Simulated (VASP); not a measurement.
**Ni: single point with PBEsol**

Crystal: Ni.

```
Ni
1.0
    -1.49441    1.49441    1.49441
     1.49441   -1.49441    1.49441
     1.49441    1.49441   -1.49441
Ni
1
Direct
  0.00000 0.00000 0.00000
```

This cell differs from its parent crystal: strain +0.080 along x and y, +0.080 along z.

```json
{
 "Program": "VASP 6.6.1",
 "Task": "single point",
 "Functional": "PBEsol",
 "Potentials or basis": "VASP PAW PBE potentials, release 64 (Ni)",
 "Cutoff": "520 eV",
 "k mesh": "24 × 24 × 24",
 "Occupations": "gaussian, width 0.15 eV",
 "Spin": "collinear spin, ferromagnetic start",
 "Starting moments": "[0.5] μB",
 "Dipole correction": "no",
 "Further INCAR settings": "ALGO = Normal; EDIFF = 1e-07; NBANDS = 15"
}
```

- Pressure: -29.3 GPa
- Net moment: 0.64 μB per cell
- Site moments: Ni +0.66 μB
- Valence electrons inside the program's atomic spheres: Ni 9.02

Levels at points of the mesh, in eV from the Fermi level:
Spin up:
```
           k point  band 3  band 4  band 5  band 6  band 7  band 8
(0.00, 0.00, 0.00)   -1.93   -1.93   -0.87   -0.87   24.27   24.27
(0.50, 0.00, 0.00)   -0.94   -0.77   -0.29    0.47    4.99   17.13
(0.50, 0.50, 0.50)   -0.45   -0.45   -0.45    8.53    8.53    8.53
```
Spin down:
| k point | band 1 | band 2 | band 3 | band 4 | band 5 | band 6 | band 7 | band 8 | band 9 | band 10 |
| --- | --- | --- | --- | --- | --- | --- | --- | --- | --- | --- |
| (0.00, 0.00, 0.00) | -7.67 | -1.20 | -1.20 | -1.20 | -0.26 | -0.26 | 24.16 | 24.16 | 24.16 | 27.32 |
| (0.50, 0.00, 0.00) | -3.28 | -1.92 | -0.29 | -0.14 | 0.43 | 0.53 | 5.36 | 17.14 | 17.22 | 21.01 |
| (0.50, 0.50, 0.50) | -2.82 | -2.82 | 0.36 | 0.36 | 0.36 | 8.55 | 8.55 | 8.55 | 13.88 | 13.88 |

Run time: 71 s on 1 thread of Intel(R) Xeon(R) 6975P-C (Granite Rapids), with other jobs on the host, peak memory 0.23 GiB.

Caveat: the cell differs from its parent crystal (strain +0.080 along x and y, +0.080 along z); the cell stands under tension; the PAW data sets were made with another functional, which shifts forces and pressure a little.
